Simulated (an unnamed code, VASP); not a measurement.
**TePb: VASP beside the unnamed code**

Contents of POSCAR:

```
TePb
1.0
    0.0000000000      3.2351584803      3.2351584803
    3.2351584803      0.0000000000      3.2351584803
    3.2351584803      3.2351584803      0.0000000000
Pb Te
1 1
Direct
    0.0000000000      0.0000000000      0.0000000000
    0.5000000000      0.5000000000      0.5000000000
```

The input INCAR.step1:

```
PREC     = Accurate       # precision mode
ENCUT    = 520            # plane-wave cutoff, eV
EDIFF    = 1E-5           # SCF threshold, eV
ISMEAR   = 0              # smearing method
SIGMA    = 0.01           # smearing width, eV
LREAL    = False          # projectors in reciprocal space
LASPH    = True           # aspherical terms in the spheres
NELM     = 100            # most SCF steps
ALGO     = Normal         # electronic algorithm
ISIF     = 2              # what is computed and relaxed
LWAVE    = True           # write WAVECAR
LCHARG   = False          # write CHGCAR
GGA      = PE             # functional
NBANDS   = 17             # bands
```

Contents of INCAR.step2:

```
PREC     = Accurate       # precision mode
ENCUT    = 520            # plane-wave cutoff, eV
EDIFF    = 1E-7           # SCF threshold, eV
ISMEAR   = 0              # smearing method
SIGMA    = 0.01           # smearing width, eV
LREAL    = False          # projectors in reciprocal space
LASPH    = True           # aspherical terms in the spheres
NELM     = 100            # most SCF steps
ALGO     = Normal         # electronic algorithm
ISIF     = 2              # what is computed and relaxed
LWAVE    = False          # write WAVECAR
LCHARG   = False          # write CHGCAR
GGA      = PE             # functional
LHFCALC  = True           # exact exchange
HFSCREEN = 0.2079         # screening, 1/A
PRECFOCK = Normal       
ISTART   = 1            
NBANDS   = 17             # bands
```

KPOINTS

```
regular mesh
0
Gamma
  6 6 6
```

Input for the unnamed code:

```yaml
crystal:
  lattice:
    - [0.0, 3.2351584803, 3.2351584803]
    - [3.2351584803, 0.0, 3.2351584803]
    - [3.2351584803, 3.2351584803, 0.0]
  atoms:
    - { symbol: Pb, position: [0.0, 0.0, 0.0] }
    - { symbol: Te, position: [0.5, 0.5, 0.5] }
kpoints:
  mp_grid: { grid: [6, 6, 6] }
  band_path:
    path:
      - [0.0, 0.0, 0.0]
      - [0.5, 0.0, 0.5]
      - [0.625, 0.25, 0.625]
      - [0.375, 0.375, 0.75]
      - [0.5, 0.5, 0.5]
      - [0.5, 0.25, 0.75]
      - [0.0, 0.0, 0.5]
    npoints: 1
hamiltonian:
  xc: hse06
scf:
  occupations: { method: fixed }
  n_extra_bands: 4
output:
  forces: true
  stress: true
  eigenvalues: true
```

Change from the starting cell: hydrostatic strain -1.0%.

Alike in both runs: task single point; functional HSE06; k mesh 6 × 6 × 6; no spin polarisation.

|  | VASP | unnamed code |
| --- | --- | --- |
| version | VASP 6.6.1 | unnamed code |
| potentials or method | VASP PAW PBE potentials, release 64 (Pb_d, Te) | plane waves, PAW |
| plane-wave cutoff (eV) | 520 | 420 |
| occupations | gaussian, width 0.01 eV | fixed |
| valence electrons in the cell | 20 | 30 |

|  | VASP | unnamed code | unnamed code less VASP |
| --- | --- | --- | --- |
| gap on the k mesh at the Fermi level (eV) | 1.09 | 1.12 | +0.038 |
| pressure (GPa) | 0.8 | 1.0 | +0.18 |

VASP's potentials hold 20 valence electrons a cell and the unnamed code's 30, so a difference there can come from the potentials and not from the codes. The unnamed code's warnings: stress exchange threshold loose, stress scf threshold loose.

Spin-orbit coupling is off throughout.

How long it took:

- unnamed code: 62 s of wall time on 1 NVIDIA H100 GPU, with 2 threads of an AMD EPYC 7R13 (Zen 3).

Each run was timed once on a host shared with other jobs, which can slow it. A time includes anything else that the run computed. The unnamed code was a development build. These times show the scale of the cost.
